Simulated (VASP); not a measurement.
InP: single point with r2SCAN

InP:

```
CELL_PARAMETERS angstrom
-0.02931 2.93050 2.93050
2.93050 -0.02931 2.93050
2.90119 2.90119 0.00000
ATOMIC_POSITIONS crystal
In 0.00000 0.00000 0.00000
P 0.75000 0.75000 0.75000
```

This cell differs from its parent crystal: strain -0.0200 x Voigt [0, 0, 0, 0, 0, 1].

```
Program                : VASP 6.6.1
Task                   : single point
Functional             : r2SCAN
Potentials or basis    : VASP PAW PBE potentials, release 64 (In_d, P)
Cutoff                 : 520 eV
k mesh                 : 8 × 8 × 8
Occupations            : gaussian, width 0.05 eV
Spin                   : no spin polarisation
Dipole correction      : no
Further INCAR settings : ALGO = Normal; EDIFF = 1e-06; NBANDS = 16
```

The pressure is 1.6 GPa and the largest force is 0.170 eV/Å. The band gap on the k mesh is 1.13 eV, direct.

Forces in eV/Å, atoms in the order of the input:
```
In   0.000  0.000  0.170
P    0.000  0.000 -0.170
```

Stress tensor (GPa, compression positive):
```
1.60 1.50 0.00
1.50 1.60 0.00
0.00 0.00 1.59
```

Levels at points of the mesh, in eV from the valence-band top:
| k point | band 6 | band 7 | band 8 | band 9 | band 10 | band 11 | band 12 | band 13 |
| --- | --- | --- | --- | --- | --- | --- | --- | --- |
| (0.00, 0.00, 0.00) | -12.03 | -0.06 | -0.04 | 0.00 | 1.13 | 4.28 | 4.42 | 4.54 |
| (0.50, 0.00, 0.00) | -10.27 | -5.91 | -1.00 | -1.00 | 1.90 | 5.10 | 5.24 | 7.52 |
| (0.50, 0.50, 0.00) | -9.55 | -5.91 | -2.53 | -2.35 | 1.95 | 2.55 | 9.86 | 10.28 |
| (0.00, 0.00, 0.50) | -10.18 | -5.92 | -1.08 | -1.08 | 1.76 | 5.03 | 5.16 | 7.51 |
| (0.50, 0.00, 0.50) | -9.55 | -5.91 | -2.44 | -2.44 | 1.98 | 2.52 | 9.78 | 10.27 |

Run time: 2.3 min on 1 thread of Intel(R) Xeon(R) Platinum 8259CL CPU @ 2.50GHz (Skylake/Cascade Lake) (shared host), peak memory 0.23 GiB.

Caveat: the cell differs from its parent crystal (strain -0.0200 x Voigt [0, 0, 0, 0, 0, 1]); the PAW data sets were made with another functional, which shifts forces and pressure a little; spin-orbit coupling is left out, which moves the levels of the heavy elements.
